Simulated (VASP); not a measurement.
# Be2ZnTe3 (P3m1) in VASP: relaxation of cell and atoms with PBE

Aim: the relaxation of cell and atoms of Be2ZnTe3 with PBE.

Program: VASP 6.6.1. These are calculated values, not measurements. Logs are shortened: lines on timing, memory, paths and dates and some standing lists are left out, and cuts for length are marked.

### Step 1. The cell of the first run

The structure is trigonal, space group P3m1 (No. 156). Conventional cell: a = 4.130 Å, b = 4.130 Å, c = 10.144 Å, α = 90.00°, β = 90.00°, γ = 120.00°. Within 3.2 Å of Be (site symmetry 3m) lie 4 Te at 2.44 to 2.51 Å. Within 3.2 Å of Be (site symmetry 3m) lie 4 Te at 2.45 to 2.51 Å. Zn (site symmetry 3m) has 4 Te at 2.60 to 2.66 Å within 3.4 Å. Te (site symmetry 3m) has 4 Be at 2.45 to 2.51 Å within 3.2 Å. Within 3.3 Å of Te (site symmetry 3m) lie 3 Be at 2.51 Å and 1 Zn at 2.66 Å. Te (site symmetry 3m) has 1 Be at 2.44 Å and 3 Zn at 2.60 Å within 3.2 Å.

### Step 2. Relaxation of cell and atoms, PBE

Contents of INCAR:

```
SYSTEM = Be2ZnTe3
  PREC = Accurate
  ENCUT = 600
  EDIFF = 1E-6
  ISMEAR = 0
  SIGMA = 0.02
  LREAL = .FALSE.
  LASPH = .TRUE.
  NELM = 60
  ALGO = Normal
  ISIF = 3
  LWAVE = .FALSE.
  LCHARG = .FALSE.
  GGA = PE
  IBRION = 2
  NSW = 100
  EDIFFG = -0.01
```

Contents of KPOINTS:

```
regular mesh
0
G
  12 12 4
  0 0 0
```

Contents of POSCAR:

```
Be2ZnTe3
1.0
    4.1300143851      0.0000000000      0.0000000000
   -2.0650071925      3.5766973755      0.0000000000
    0.0000000000      0.0000000000     10.1436213271
Be Zn Te
2 1 3
Direct
    0.0000000000      0.0000000000      0.9924403921
    0.3333333333      0.6666666667      0.6741807230
    0.6666666667      0.3333333333      0.3361693569
    0.3333333333      0.6666666667      0.9161364619
    0.6666666667      0.3333333333      0.5980548158
    0.0000000000      0.0000000000      0.2330182504
```

Potentials or basis: VASP PAW PBE potentials, release 64 (Be, Zn, Te).

Launch:

```bash
$ cat potpaw_PBE.64/Be/POTCAR potpaw_PBE.64/Zn/POTCAR potpaw_PBE.64/Te/POTCAR > POTCAR
$ mpirun -np 1 vasp_std > vasp.out
```

OUTCAR:

```text
SYSTEM = Be2ZnTe3
   PREC = Accurate
   ENCUT = 600
   EDIFF = 1E-6
   ISMEAR = 0
   LREAL = .FALSE.
   LASPH = .TRUE.
   NELM = 60
   ISIF = 3
   GGA = PE
   IBRION = 2
   NSW = 100
   EDIFFG = -0.01

 ion  position               nearest neighbor table
   1  0.000  0.000  0.992-   6 2.44   4 2.51   4 2.51   4 2.51
   2  0.333  0.667  0.674-   4 2.45   5 2.51   5 2.51   5 2.51
   3  0.667  0.333  0.336-   6 2.60   6 2.60   6 2.60   5 2.66
   4  0.333  0.667  0.916-   2 2.45   1 2.51   1 2.51   1 2.51
   5  0.667  0.333  0.598-   2 2.51   2 2.51   2 2.51   3 2.66
   6  0.000  0.000  0.233-   1 2.44   3 2.60   3 2.60   3 2.60

  LATTYP: Found a hexagonal cell.
 ALAT       =     4.1300143851
 C/A-ratio  =     2.4560740911

  Lattice vectors:

 A1 = (   4.1300143851,   0.0000000000,   0.0000000000)
 A2 = (  -2.0650071925,   3.5766973755,   0.0000000000)
 A3 = (   0.0000000000,   0.0000000000,  10.1436213271)

Analysis of symmetry for initial positions (statically):
=====================================================================
 Subroutine PRICEL returns:
 Original cell was already a primitive cell.

 Routine SETGRP: Setting up the symmetry group for a
 hexagonal supercell.

 Subroutine GETGRP returns: Found  6 space group operations
 (whereof  6 operations were pure point group operations)
 out of a pool of 24 trial point group operations.

The static configuration has the point symmetry C_3v.

Analysis of symmetry for dynamics (positions and initial velocities):
=====================================================================
 Subroutine PRICEL returns:
 Original cell was already a primitive cell.

 Routine SETGRP: Setting up the symmetry group for a
 hexagonal supercell.

 Subroutine GETGRP returns: Found  6 space group operations
 (whereof  6 operations were pure point group operations)
 out of a pool of 24 trial point group operations.

The dynamic configuration has the point symmetry C_3v.

 Subroutine INISYM returns: Found  6 space group operations
 (whereof  6 operations are pure point group operations),
 and found     1 'primitive' translations

----------------------------------------------------------------------------------------

                                     Primitive cell

  volume of cell :     149.8397

  direct lattice vectors                    reciprocal lattice vectors
     4.130014385  0.000000000  0.000000000     0.242129907  0.139793767  0.000000000
    -2.065007192  3.576697376  0.000000000     0.000000000  0.279587534  0.000000000
     0.000000000  0.000000000 10.143621327     0.000000000  0.000000000  0.098584122

  length of vectors
     4.130014385  4.130014385 10.143621327     0.279587534  0.279587534  0.098584122

  position of ions in fractional coordinates (direct lattice)
     0.000000000  0.000000000  0.992440392
     0.333333333  0.666666667  0.674180723
     0.666666667  0.333333333  0.336169357
     0.333333333  0.666666667  0.916136462
     0.666666667  0.333333333  0.598054816
     0.000000000  0.000000000  0.233018250

  ion indices of the primitive-cell ions
   primitive index   ion index
                 1           1
                 2           2
                 3           3
                 4           4
                 5           5
                 6           6

----------------------------------------------------------------------------------------

 KPOINTS: regular mesh

Automatic generation of k-mesh.
 Grid dimensions read from file:
 generate k-points for:   12   12    4

 Generating k-lattice:

  Cartesian coordinates                     Fractional coordinates (reciprocal lattice)
     0.020177492  0.011649481  0.000000000     0.083333333 -0.000000000  0.000000000
     0.000000000  0.023298961  0.000000000     0.000000000  0.083333333  0.000000000
     0.000000000  0.000000000  0.024646030     0.000000000  0.000000000  0.250000000

  Length of vectors
     0.023298961  0.023298961  0.024646030

  Shift w.r.t. Gamma in fractional coordinates (k-lattice)
     0.000000000  0.000000000  0.000000000

 Subroutine IBZKPT returns following result:
 ===========================================

 Found     69 irreducible k-points:

 Following reciprocal coordinates:
            Coordinates               Weight
  0.000000  0.000000  0.000000      1.000000
  0.083333  0.000000  0.000000      6.000000
  0.166667 -0.000000  0.000000      6.000000
  0.250000 -0.000000  0.000000      6.000000
  0.333333  0.000000  0.000000      6.000000
  0.416667 -0.000000  0.000000      6.000000
[... 16 lines left out ...]
  0.166667 -0.000000  0.250000      6.000000
  0.000000  0.166667  0.250000      6.000000
 [... further k-points ...]
   k-points           NKPTS =     69   k-points in BZ     NKDIM =     69   number of bands    NBANDS=     21
   number of dos      NEDOS =    301   number of ions     NIONS =      6
   total plane-waves  NPLWV = 108864
   dimension x,y,z NGX =    36 NGY =   36 NGZ =   84
   dimension x,y,z NGXF=    72 NGYF=   72 NGZF=  168
   ions per type =               2   1   3
   NGX,Y,Z   is equivalent  to a cutoff of  14.49, 14.49, 13.77 a.u.
   NGXF,Y,Z  is equivalent  to a cutoff of  28.98, 28.98, 27.53 a.u.
 SYSTEM =  Be2ZnTe3
   PREC   = accura    normal or accurate (medium, high low for compatibility)
   ISTART =      0    job   : 0-new  1-cont  2-samecut
   ICHARG =      2    charge: 1-file 2-atom 10-const
   ISPIN  =      1    spin polarized calculation?
   LNONCOLLINEAR =      F non collinear calculations
   LSORBIT =      F    spin-orbit coupling
   LASPH  =      T    aspherical Exc in radial PAW
   ENCUT  =  600.0 eV  44.10 Ry    6.64 a.u.   8.25  8.25 20.26*2*pi/ulx,y,z
   NELM   =     60;   NELMIN=  2; NELMDL= -5     # of ELM steps
   EDIFF  = 0.1E-05   stopping-criterion for ELM
   LREAL  =      F    real-space projection
   EDIFFG = -.1E-01   stopping-criterion for IOM
   NSW    =    100    number of steps for IOM
   IBRION =      2    ionic relax: 0-MD 1-quasi-New 2-CG
   NFREE  =      1    steps in history (QN), initial steepest desc. (CG)
   ISIF   =      3    stress and relaxation
   ISYM   =      2    0-nonsym 1-usesym 2-fastsym
   POTIM  = 0.5000    time-step for ionic-motion
   TEBEG  =    0.0;   TEEND  =   0.0 temperature during run
   PSTRESS=    0.0 pullay stress
   NELECT =      34.0000    total number of electrons
   NUPDOWN=      -1.0000    fix difference up-down
   EMIN   =  10.00;   EMAX   =-10.00  energy-range for DOS
   EFERMI =   0.00;   METHOD = LEGACY
   ISMEAR =     0;   SIGMA  =   0.02  broadening in eV -4-tet -1-fermi 0-gaus
   EFERMI_NEDOS =   21; number of points for ismear=-14 and -15
   IALGO  =     38    algorithm
   IMIX   =      4    mixing-type and parameters
     AMIX     =   0.40;   BMIX     =  1.00
     AMIX_MAG =   1.60;   BMIX_MAG =  1.00
  volume/ion in A,a.u.               =      24.97       168.53
  Fermi-wavevector in a.u.,A,eV,Ry     =   0.998525  1.886938 13.565714  0.997052
  Thomas-Fermi vector in A             =   2.130754
   LORBIT       =      0    0 simple, 1 ext, 2 COOP (PROOUT), +10 PAW based schemes
   GGA     = PE    functional components
   LHFCALC =     F    Hartree Fock is set to
   AEXX    =    0.0000 exact exchange contribution
   IVDW    =     0    specifies the selected vdW correction
   LEPSILON=     F    determine dielectric tensor
   LRPA    =     F    only Hartree local field effects (RPA)
 conjugate gradient relaxation of ions
 non-spin polarized calculation
 Gauss-broadening in eV      SIGMA  =   0.02
  energy-cutoff  :      600.00
  volume of cell :      149.84
 maximum number of plane-waves:      5032
 NGX is ok and might be reduce to    36

--------------------------------------- Ionic step        1  -------------------------------------------

 number of electron      34.0000017 magnetization

 Free energy of the ion-electron system (eV)
  ---------------------------------------------------
  ext. energy  EPLUGINS =         0.00000000
  ---------------------------------------------------
  free energy    TOTEN  =       -20.25371851 eV

  energy without entropy =      -20.25371851  energy(sigma->0) =      -20.25371851

------------------------ aborting loop because EDIFF is reached ----------------------------------------

  FORCE on cell =-STRESS in cart. coord.  units (eV):
  Direction    XX          YY          ZZ          XY          YZ          ZX
  --------------------------------------------------------------------------------------
  -------------------------------------------------------------------------------------
  Total       -0.0626613     -0.0626613      0.0914812     -0.0000000      0.0000000      0.0000000
  in kB       -0.6700124     -0.6700124      0.9781726     -0.0000000      0.0000000      0.0000000
  external PRESSURE =      -0.1206174 kB  Pullay stress =       0.0000000 kB

 VOLUME and BASIS-vectors are now :
 -----------------------------------------------------------------------------
  energy-cutoff  :      600.00
  volume of cell :      149.84
      direct lattice vectors                 reciprocal lattice vectors
     4.130014385  0.000000000  0.000000000     0.242129907  0.139793767  0.000000000
    -2.065007192  3.576697376  0.000000000     0.000000000  0.279587534  0.000000000
     0.000000000  0.000000000 10.143621327     0.000000000  0.000000000  0.098584122
[... 121 lines left out ...]
 POSITION                                       TOTAL-FORCE (eV/Angst)
 -----------------------------------------------------------------------------------
      4.12746     -0.00000     10.07858        -0.000000     -0.000000      0.010307
     -0.00000      2.38299      6.84507         0.000000      0.000000     -0.005348
      2.06373      1.19149      3.41483         0.000000     -0.000000      0.007068
     -0.00000      2.38299      9.30274         0.000000      0.000000     -0.006450
      2.06373      1.19149      6.07085        -0.000000      0.000000     -0.006331
     -2.06373      3.57448      2.36927        -0.000000     -0.000000      0.000754
 -----------------------------------------------------------------------------------
    total drift:                                0.000000     -0.000000     -0.000278

  FREE ENERGIE OF THE ION-ELECTRON SYSTEM (eV)
  ---------------------------------------------------
  free  energy   TOTEN  =       -20.2539078470 eV

  energy  without entropy=      -20.2539078470  energy(sigma->0) =      -20.25390785

--------------------------------------- Ionic step        5  -------------------------------------------

 number of electron      34.0000018 magnetization

 Free energy of the ion-electron system (eV)
  ---------------------------------------------------
  ext. energy  EPLUGINS =         0.00000000
  ---------------------------------------------------
  free energy    TOTEN  =       -20.25391750 eV

  energy without entropy =      -20.25391750  energy(sigma->0) =      -20.25391750

 E-fermi :   4.4557     XC(G=0):  -8.9216

 val. band max:        4.3230441638   @ k =   0.0000   0.0000   0.0000
 cond. band min:       6.1858430186   @ k =   0.5000  -0.0000   0.0000
 fundamental gap:      1.8627988548
 Fermi energy:         4.4557491258

 k-point     1 :       0.0000    0.0000    0.0000
  band No.  band energies     occupation
      1      -7.8393      2.00000
      2      -7.1480      2.00000
      3      -6.9638      2.00000
      4      -2.6716      2.00000
      5      -2.6716      2.00000
      6      -2.6339      2.00000
[... 13 lines left out ...]
     20       6.9795      0.00000
     21       7.8107      0.00000
[... 529 lines left out ...]
 k-point    24 :       0.0000    0.1667    0.2500
  band No.  band energies     occupation
      1      -7.5880      2.00000
      2      -7.1886      2.00000
      3      -6.6634      2.00000
      4      -2.6587      2.00000
      5      -2.6529      2.00000
      6      -2.5925      2.00000
[... 13 lines left out ...]
     20       7.8640      0.00000
     21       8.1797      0.00000

 [... further k-points ...]

------------------------ aborting loop because EDIFF is reached ----------------------------------------

  FORCE on cell =-STRESS in cart. coord.  units (eV):
  Direction    XX          YY          ZZ          XY          YZ          ZX
  --------------------------------------------------------------------------------------
  -------------------------------------------------------------------------------------
  Total       -0.0104143     -0.0104143     -0.0167313     -0.0000000      0.0000000      0.0000000
  in kB       -0.1113412     -0.1113412     -0.1788778     -0.0000000      0.0000000      0.0000000
  external PRESSURE =      -0.1338534 kB  Pullay stress =       0.0000000 kB

 VOLUME and BASIS-vectors are now :
 -----------------------------------------------------------------------------
  energy-cutoff  :      600.00
  volume of cell :      149.86
      direct lattice vectors                 reciprocal lattice vectors
     4.127730647 -0.000000000  0.000000000     0.242263870  0.139871110  0.000000000
    -2.063865324  3.574719601 -0.000000000     0.000000000  0.279742221  0.000000000
     0.000000000 -0.000000000 10.156175365    -0.000000000  0.000000000  0.098462262

 POSITION                                       TOTAL-FORCE (eV/Angst)
 -----------------------------------------------------------------------------------
     -0.00000     -0.00000     10.08033         0.000000     -0.000000      0.007524
     -0.00000      2.38315      6.84550         0.000000      0.000000     -0.006590
      2.06387      1.19157      3.41598         0.000000      0.000000     -0.000276
     -0.00000      2.38315      9.30326         0.000000      0.000000     -0.002724
      2.06387      1.19157      6.07049        -0.000000     -0.000000      0.003555
      0.00000     -0.00000      2.37010        -0.000000      0.000000     -0.001489
 -----------------------------------------------------------------------------------
    total drift:                                0.000000     -0.000000     -0.000378

  FREE ENERGIE OF THE ION-ELECTRON SYSTEM (eV)
  ---------------------------------------------------
  free  energy   TOTEN  =       -20.2539175003 eV

  energy  without entropy=      -20.2539175003  energy(sigma->0) =      -20.25391750

 reached required accuracy - stopping structural energy minimisation
```

Wall time 15 min (1 thread of Intel Xeon Platinum 8259CL at 2.50GHz (Skylake/Cascade Lake), shared host); peak memory 0.52 GiB.

What came out:

- Free energy: -20.2539 eV
- Relaxed volume: 24.98 Å³/atom
- Relaxed cell: a = 4.128 Å, b = 4.128 Å, c = 10.156 Å, α = 90.00°, β = 90.00°, γ = 120.00°
- Space group after relaxing (to 0.1 Å): P3m1 (No. 156)
- Energy gained by relaxing: 0.0 meV/atom
- Ionic steps: 5
- Pressure after relaxing: 0.0 GPa
- Largest force after relaxing: 0.008 eV/Å
- Band gap on the k mesh: 1.86 eV (least direct gap 2.26 eV)

Forces on the atoms (eV/Å):
```
Be   0.000  0.000  0.008
Be   0.000  0.000 -0.007
Zn   0.000  0.000  0.000
Te   0.000  0.000 -0.003
Te   0.000  0.000  0.004
Te   0.000  0.000 -0.001
```

The path:
```csv
step,energy change (eV),largest force (eV/Å),pressure (GPa),volume (Å³)
1,0.0000,0.0362,-0.01,149.84
2,-0.0001,0.0177,0.00,149.80
3,-0.0002,0.0167,0.01,149.78
4,-0.0002,0.0103,0.00,149.82
5,-0.0002,0.0075,-0.01,149.86
```

Final structure:
```xyz
6
Lattice="4.1277 0.0000 0.0000 -2.0639 3.5747 0.0000 0.0000 0.0000 10.1562" Properties=species:S:1:pos:R:3 pbc="T T T"
Be    0.0000    0.0000   10.0803
Be    0.0000    2.3831    6.8455
Zn    2.0639    1.1916    3.4160
Te    0.0000    2.3831    9.3033
Te    2.0639    1.1916    6.0705
Te    0.0000    0.0000    2.3701
```

Caveat: spin-orbit coupling is left out, which moves the levels of the heavy elements.
